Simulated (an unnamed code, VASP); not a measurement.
Two plane-wave programs on MgO

INCAR

```
PREC     = Accurate       # precision mode
ENCUT    = 600            # plane-wave cutoff, eV
EDIFF    = 1E-6           # SCF threshold, eV
ISMEAR   = 0              # smearing method
SIGMA    = 0.02           # smearing width, eV
LREAL    = False          # projectors in reciprocal space
LASPH    = True           # aspherical terms in the spheres
NELM     = 120            # most SCF steps
ALGO     = Normal         # electronic algorithm
ISIF     = 2              # what is computed and relaxed
LWAVE    = False          # write WAVECAR
LCHARG   = False          # write CHGCAR
GGA      = PS             # functional
NBANDS   = 11             # bands
GGA_COMPAT= False
```

Contents of KPOINTS:

```
regular mesh
0
Gamma
  10 10 10
```

POSCAR

```
MgO
1.0
    0.0000000000      2.0566416599      2.0566416599
    2.0566416599      0.0000000000      2.0566416599
    2.0566416599      2.0566416599      0.0000000000
Mg O
1 1
Direct
    0.0000000000      0.0000000000      0.0000000000
    0.5000000000      0.5000000000      0.5000000000
```

Input for the unnamed code:

```yaml
crystal:
  lattice:
    - [0.0, 2.0566416599, 2.0566416599]
    - [2.0566416599, 0.0, 2.0566416599]
    - [2.0566416599, 2.0566416599, 0.0]
  atoms:
    - { symbol: Mg, position: [0.0, 0.0, 0.0] }
    - { symbol: O, position: [0.5, 0.5, 0.5] }
basis:
  ecutwfc: 420
kpoints:
  mp_grid: { grid: [10, 10, 10] }
  band_path:
    path:
      - [[0.0, 0.0, 0.0], [0.5, 0.0, 0.5], [0.625, 0.25, 0.625]]
      - [[0.375, 0.375, 0.75], [0.0, 0.0, 0.0], [0.5, 0.5, 0.5], [0.5, 0.25, 0.75], [0.5, 0.0, 0.5]]
    npoints: 12
hamiltonian:
  xc: pbesol
scf:
  occupations: { method: gaussian, width: 0.02 }
  n_extra_bands: 6
output:
  forces: true
  stress: true
  eigenvalues: true
```

Alike in both runs: task single point; functional PBEsol; k mesh 10 × 10 × 10; occupations gaussian, width 0.02 eV; no spin polarisation.

```csv
,VASP,unnamed code
version,VASP 6.6.1,unnamed code
potentials or method,"VASP PAW PBE potentials, release 64 (Mg, O)","scalar-relativistic, plane waves, PAW"
plane-wave cutoff (eV),600,420
valence electrons in the cell,8,16
```

VASP gave:

- gap on the k mesh at the Fermi level (eV): 5.36
- least direct gap on the mesh (eV): 5.36
- pressure (GPa): 12.7

**Question.** What did the unnamed code give for the same quantities?

**Answer.** gap on the k mesh at the Fermi level (eV): 5.35; least direct gap on the mesh (eV): 5.35; pressure (GPa): 13.3.

VASP's potentials were made for PBE, not for PBEsol. With one functional, cell and mesh, what is left measures potentials, basis and numerics. VASP's potentials hold 8 valence electrons a cell and the unnamed code's 16, so a difference there can come from the potentials and not from the codes.

Cost of the runs:

- unnamed code: 1.3 s of wall time on 1 thread of an Arm Neoverse V2, started by `dft run input.yaml --threads 1 --pin off --max-ram 2560MiB --backend cpu --events-out ev --progress --plain --runs-dir out`.

Each run was timed once on a shared host, so it is rough. A time includes anything else that the run computed. The unnamed code was a development build. These times show the scale of the cost.
